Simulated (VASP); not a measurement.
# ScAl3N3 (P1) in VASP: single point with PBE

Aim: the single point of ScAl3N3 with PBE.

Everything below comes from runs of VASP 6.6.1. Logs are shortened: lines on timing, memory, paths and dates and some standing lists are left out, and cuts for length are marked.

## 1. The cell of the first run

The typed cell holds 7 atoms: a = 4.439 Å, b = 4.668 Å, c = 5.378 Å, α = 65.00°, β = 66.26°, γ = 88.25°.

## 2. Single point, PBE

Contents of POSCAR:

```
ScAl3N3
1.0
    4.4384981840     -0.0063591924     -0.0003985061
    0.1490003546      4.6655268964     -0.0058032028
    2.1685561268      2.2099247484      4.3970508752
Sc Al N
1 3 3
Direct
    0.1470337391      0.4102253519      0.5907830376
    0.3767374133      0.1392677801      0.1215554332
    0.6077553316      0.8945254394      0.6078174941
    0.8755748263      0.6771376156      0.0982307199
    0.7345298689      0.0304475404      0.8460350203
    0.9905688831      0.8087370345      0.3444030088
    0.2533989476      0.5252562180      0.8911762961
```

Contents of INCAR.step1:

```
SYSTEM = ScAl3N3
  ALGO = Normal
  EDIFF = 1E-7
  ENCUT = 520
  GGA = PE
  ISIF = 2
  ISMEAR = 0
  LASPH = .True.
  LCHARG = .True.
  LMAXMIX = 4
  LREAL = .False.
  LWAVE = .False.
  NBANDS = 26
  NELM = 100
  PREC = Accurate
  SIGMA = 0.1
```

Contents of KPOINTS.step1:

```
k-points
0
Gamma
  8 8 8
  0 0 0
```

Contents of INCAR.step2:

```
SYSTEM = ScAl3N3
  ALGO = Normal
  EDIFF = 1E-7
  ENCUT = 520
  GGA = PE
  ICHARG = 11
  ISIF = 2
  ISMEAR = -5
  LASPH = .True.
  LCHARG = .False.
  LMAXMIX = 4
  LORBIT = 10
  LREAL = .False.
  LWAVE = .False.
  NBANDS = 26
  NEDOS = 1001
  NELM = 100
  PREC = Accurate
  SIGMA = 0.1
```

Contents of KPOINTS.step2:

```
k-points
0
Gamma
  12 12 12
  0 0 0
```

Potentials or basis: VASP PAW PBE potentials, release 64 (Sc_sv, Al, N).

Started as:

```console
$ cat potpaw_PBE.64/Sc_sv/POTCAR potpaw_PBE.64/Al/POTCAR potpaw_PBE.64/N/POTCAR > POTCAR
$ cp INCAR.step1 INCAR
$ cp KPOINTS.step1 KPOINTS
$ mpirun -np 1 vasp_std > vasp.out
$ cp INCAR.step2 INCAR
$ cp KPOINTS.step2 KPOINTS
$ mpirun -np 1 vasp_std > vasp.out
```

OUTCAR:

```text
SYSTEM = ScAl3N3
   EDIFF = 1E-7
   ENCUT = 520
   GGA = PE
   ICHARG = 11
   ISIF = 2
   ISMEAR = -5
   LASPH = .True.
   LORBIT = 10
   LREAL = .False.
   NELM = 100
   PREC = Accurate

 ion  position               nearest neighbor table
   1  0.147  0.410  0.591-   6 2.07   7 2.12   5 2.12   2 3.09   4 3.10   3 3.11   4 3.12   2 3.14
                             3 3.15   2 3.16   4 3.21   3 3.24   4 3.25   2 3.29   3 3.39
   2  0.377  0.139  0.122-   5 1.92   7 1.92   6 1.92   3 2.96   4 3.05   1 3.09   1 3.14   1 3.16
                             3 3.21   3 3.21   4 3.22   1 3.29   3 3.29   4 3.30   4 3.33
   3  0.608  0.895  0.608-   6 1.89   5 1.91   7 1.94   2 2.96   4 3.10   4 3.10   4 3.10   1 3.11
                             1 3.15   2 3.21   2 3.21   1 3.24   2 3.29   1 3.39
   4  0.876  0.677  0.098-   6 1.91   7 1.91   5 1.92   2 3.05   3 3.10   1 3.10   3 3.10   3 3.10
                             1 3.12   1 3.21   2 3.22   1 3.25   2 3.30   2 3.33
   5  0.735  0.030  0.846-   3 1.91   2 1.92   4 1.92   1 2.12
   6  0.991  0.809  0.344-   3 1.89   4 1.91   2 1.92   1 2.07
   7  0.253  0.525  0.891-   4 1.91   2 1.92   3 1.94   1 2.12

  LATTYP: Found a triclinic cell.
 ALAT       =     4.4385027574
 B/A-ratio  =     1.4731498651
 C/A-ratio  =     1.2216668053
 COS(alpha) =     0.0032319920
 COS(beta)  =     0.4192833135
 COS(gamma) =     0.7005831855

  Lattice vectors:

 A1 = (  -4.4384981840,   0.0063591924,   0.0003985061)
 A2 = (  -4.5874985386,  -4.6591677040,   0.0062017089)
 A3 = (  -2.2699420572,   2.2162839408,   4.3974493813)

Analysis of symmetry for initial positions (statically):
=====================================================================
 Subroutine PRICEL returns:
 Original cell was already a primitive cell.

 Routine SETGRP: Setting up the symmetry group for a
 triclinic supercell.

 Subroutine GETGRP returns: Found  1 space group operations
 (whereof  1 operations were pure point group operations)
 out of a pool of  2 trial point group operations.

The static configuration has the point symmetry C_1 .

Analysis of symmetry for dynamics (positions and initial velocities):
=====================================================================
 Subroutine PRICEL returns:
 Original cell was already a primitive cell.

 Routine SETGRP: Setting up the symmetry group for a
 triclinic supercell.

 Subroutine GETGRP returns: Found  1 space group operations
 (whereof  1 operations were pure point group operations)
 out of a pool of  2 trial point group operations.

The dynamic configuration has the point symmetry C_1 .

 Subroutine INISYM returns: Found  1 space group operations
 (whereof  1 operations are pure point group operations),
 and found     1 'primitive' translations

----------------------------------------------------------------------------------------

                                     Primitive cell

  volume of cell :      91.1189

  direct lattice vectors                    reciprocal lattice vectors
     4.438498184 -0.006359192 -0.000398506     0.225281288 -0.007328301 -0.107422029
     0.149000355  4.665526896 -0.005803203     0.000297205  0.214194486 -0.107799117
     2.168556127  2.209924748  4.397050875     0.000020810  0.000282029  0.227273152

  length of vectors
     4.438502757  4.667909168  5.377774583     0.249689518  0.239791609  0.227273328

  position of ions in fractional coordinates (direct lattice)
     0.147033739  0.410225352  0.590783038
     0.376737413  0.139267780  0.121555433
     0.607755332  0.894525439  0.607817494
     0.875574826  0.677137616  0.098230720
     0.734529869  0.030447540  0.846035020
     0.990568883  0.808737034  0.344403009
     0.253398948  0.525256218  0.891176296

  ion indices of the primitive-cell ions
   primitive index   ion index
                 1           1
                 2           2
                 3           3
                 4           4
                 5           5
                 6           6
                 7           7

----------------------------------------------------------------------------------------

 KPOINTS: k-points

Automatic generation of k-mesh.
 Grid dimensions read from file:
 generate k-points for:   12   12   12

 Generating k-lattice:

  Cartesian coordinates                     Fractional coordinates (reciprocal lattice)
     0.018773441 -0.000610692 -0.008951836     0.083333333 -0.000000000 -0.000000000
     0.000024767  0.017849541 -0.008983260    -0.000000000  0.083333333  0.000000000
     0.000001734  0.000023502  0.018939429     0.000000000  0.000000000  0.083333333

  Length of vectors
     0.020807460  0.019982634  0.018939444

  Shift w.r.t. Gamma in fractional coordinates (k-lattice)
     0.000000000  0.000000000  0.000000000

 TETIRR: Found   5184 inequivalent tetrahedra from    10368

 Subroutine IBZKPT returns following result:
 ===========================================

 Found    868 irreducible k-points:

 Following reciprocal coordinates:
            Coordinates               Weight
  0.000000  0.000000  0.000000      1.000000
  0.083333  0.000000 -0.000000      2.000000
  0.166667 -0.000000  0.000000      2.000000
  0.250000 -0.000000  0.000000      2.000000
  0.333333 -0.000000  0.000000      2.000000
  0.416667 -0.000000  0.000000      2.000000
[... 16 lines left out ...]
  0.250000  0.166667 -0.000000      2.000000
  0.333333  0.166667  0.000000      2.000000
 [... further k-points ...]
   k-points           NKPTS =    868   k-points in BZ     NKDIM =    868   number of bands    NBANDS=     26
   number of dos      NEDOS =   1001   number of ions     NIONS =      7
   total plane-waves  NPLWV =  51840
   dimension x,y,z NGX =    36 NGY =   36 NGZ =   40
   dimension x,y,z NGXF=    72 NGYF=   72 NGZF=   80
   ions per type =               1   3   3
   NGX,Y,Z   is equivalent  to a cutoff of  13.48, 12.82, 12.37 a.u.
   NGXF,Y,Z  is equivalent  to a cutoff of  26.97, 25.64, 24.73 a.u.
 SYSTEM =  ScAl3N3
   PREC   = accura    normal or accurate (medium, high low for compatibility)
   ISTART =      0    job   : 0-new  1-cont  2-samecut
   ICHARG =     11    charge: 1-file 2-atom 10-const
   ISPIN  =      1    spin polarized calculation?
   LNONCOLLINEAR =      F non collinear calculations
   LSORBIT =      F    spin-orbit coupling
   LASPH  =      T    aspherical Exc in radial PAW
   ENCUT  =  520.0 eV  38.22 Ry    6.18 a.u.   8.25  8.68 10.00*2*pi/ulx,y,z
   NELM   =    100;   NELMIN=  2; NELMDL=  0     # of ELM steps
   EDIFF  = 0.1E-06   stopping-criterion for ELM
   LREAL  =      F    real-space projection
   EDIFFG = 0.1E-05   stopping-criterion for IOM
   NSW    =      0    number of steps for IOM
   IBRION =     -1    ionic relax: 0-MD 1-quasi-New 2-CG
   NFREE  =      0    steps in history (QN), initial steepest desc. (CG)
   ISIF   =      2    stress and relaxation
   ISYM   =      2    0-nonsym 1-usesym 2-fastsym
   POTIM  = 0.5000    time-step for ionic-motion
   TEBEG  =    0.0;   TEEND  =   0.0 temperature during run
   PSTRESS=    0.0 pullay stress
   NELECT =      35.0000    total number of electrons
   NUPDOWN=      -1.0000    fix difference up-down
   EMIN   =  10.00;   EMAX   =-10.00  energy-range for DOS
   EFERMI =   0.00;   METHOD = LEGACY
   ISMEAR =    -5;   SIGMA  =   0.10  broadening in eV -4-tet -1-fermi 0-gaus
   EFERMI_NEDOS =   21; number of points for ismear=-14 and -15
   IALGO  =     38    algorithm
   IMIX   =      4    mixing-type and parameters
     AMIX     =   0.40;   BMIX     =  1.00
     AMIX_MAG =   1.60;   BMIX_MAG =  1.00
  volume/ion in A,a.u.               =      13.02        87.84
  Fermi-wavevector in a.u.,A,eV,Ry     =   1.190039  2.248848 19.268487  1.416194
  Thomas-Fermi vector in A             =   2.326133
   LORBIT       =     10    0 simple, 1 ext, 2 COOP (PROOUT), +10 PAW based schemes
   GGA     = PE    functional components
   LHFCALC =     F    Hartree Fock is set to
   AEXX    =    0.0000 exact exchange contribution
   IVDW    =     0    specifies the selected vdW correction
   LEPSILON=     F    determine dielectric tensor
   LRPA    =     F    only Hartree local field effects (RPA)
 non-spin polarized calculation
 Fermi weights with tetrahedron method with Bloechl corrections
  energy-cutoff  :      520.00
  volume of cell :       91.12
 maximum number of plane-waves:      2476
 NGX is ok and might be reduce to    36

 number of electron      35.0000003 magnetization

 Free energy of the ion-electron system (eV)
  ---------------------------------------------------
  ext. energy  EPLUGINS =         0.00000000
  ---------------------------------------------------
  free energy    TOTEN  =       -49.10415878 eV

  energy without entropy =      -49.10415878  energy(sigma->0) =      -49.10415878

 E-fermi :   7.1493     XC(G=0): -10.4767

 val. band max:        7.1754293846   @ k =   0.2500  -0.0000   0.0000
 cond. band min:       7.1171764922   @ k =   0.5000  -0.0000   0.3333
 fundamental gap:     -0.0582528924
 Fermi energy:         7.1493165835

 k-point     1 :       0.0000    0.0000    0.0000
  band No.  band energies     occupation
      1     -42.7009      2.00000
      2     -21.4855      2.00000
      3     -21.4159      2.00000
      4     -21.3614      2.00000
      5      -9.5046      2.00000
      6      -7.6450      2.00000
[... 18 lines left out ...]
     25      11.2221      0.00000
     26      12.8075      0.00000
[... 644 lines left out ...]
      4     -21.3684      2.00000
      5      -8.8949      2.00000
      6      -8.1122      2.00000
[... 18 lines left out ...]
     25      11.8792      0.00000
     26      12.3485      0.00000

 [... further k-points ...]

------------------------ aborting loop because EDIFF is reached ----------------------------------------

  FORCE on cell =-STRESS in cart. coord.  units (eV):
  Direction    XX          YY          ZZ          XY          YZ          ZX
  --------------------------------------------------------------------------------------
  -------------------------------------------------------------------------------------
  Total       -0.0014543      0.0294128      0.0096943      0.0274641     -0.0379112      0.0192665
  in kB       -0.0255723      0.5171766      0.1704585      0.4829109     -0.6666071      0.3387693
  external PRESSURE =       0.2206876 kB  Pullay stress =       0.0000000 kB

 VOLUME and BASIS-vectors are now :
 -----------------------------------------------------------------------------
  energy-cutoff  :      520.00
  volume of cell :       91.12
      direct lattice vectors                 reciprocal lattice vectors
     4.438498184 -0.006359192 -0.000398506     0.225281288 -0.007328301 -0.107422029
     0.149000355  4.665526896 -0.005803203     0.000297205  0.214194486 -0.107799117
     2.168556127  2.209924748  4.397050875     0.000020810  0.000282029  0.227273152

 POSITION                                       TOTAL-FORCE (eV/Angst)
 -----------------------------------------------------------------------------------
      1.99488      3.21857      2.59526         0.033423     -0.034028     -0.021888
      1.95650      0.91599      0.53353         0.003593     -0.001937     -0.009015
      4.14889      5.51280      2.66717         0.006377     -0.006874      0.008194
      4.20015      3.37072      0.42765        -0.001052      0.005579     -0.011633
      5.09942      2.00706      3.71959        -0.033926     -0.031909      0.021075
      5.26400      4.52799      1.50927        -0.036085      0.035328     -0.024645
      3.13554      4.41842      3.91540         0.027670      0.033841      0.037913
 -----------------------------------------------------------------------------------
    total drift:                                0.000284     -0.000408      0.000417

  FREE ENERGIE OF THE ION-ELECTRON SYSTEM (eV)
  ---------------------------------------------------
  free  energy   TOTEN  =       -49.1041587805 eV

  energy  without entropy=      -49.1041587805  energy(sigma->0) =      -49.10415878

 total charge

# of ion       s       p       d       tot
------------------------------------------
    1        2.244   6.203   1.167   9.614
    2        0.374   0.396   0.000   0.770
    3        0.369   0.403   0.000   0.771
    4        0.380   0.403   0.000   0.783
    5        1.242   2.546   0.000   3.788
    6        1.249   2.560   0.000   3.809
    7        1.241   2.540   0.000   3.781
--------------------------------------------------
tot          7.099  15.051   1.167  23.316
```

Run time: 15 min. Hardware: 1 thread of Intel Xeon 6975P-C (Granite Rapids), shared host; peak memory 1.7 GiB.

What came out:

```yaml
Valence_electrons_inside_the_program's_atomic_spheres: Sc 9.61; Al 0.77, 0.78 (each value once); N 3.79, 3.81, 3.78
```

Caveat: an odd number of electrons without spin polarisation forces a metal; a magnetic or distorted state may lie lower.
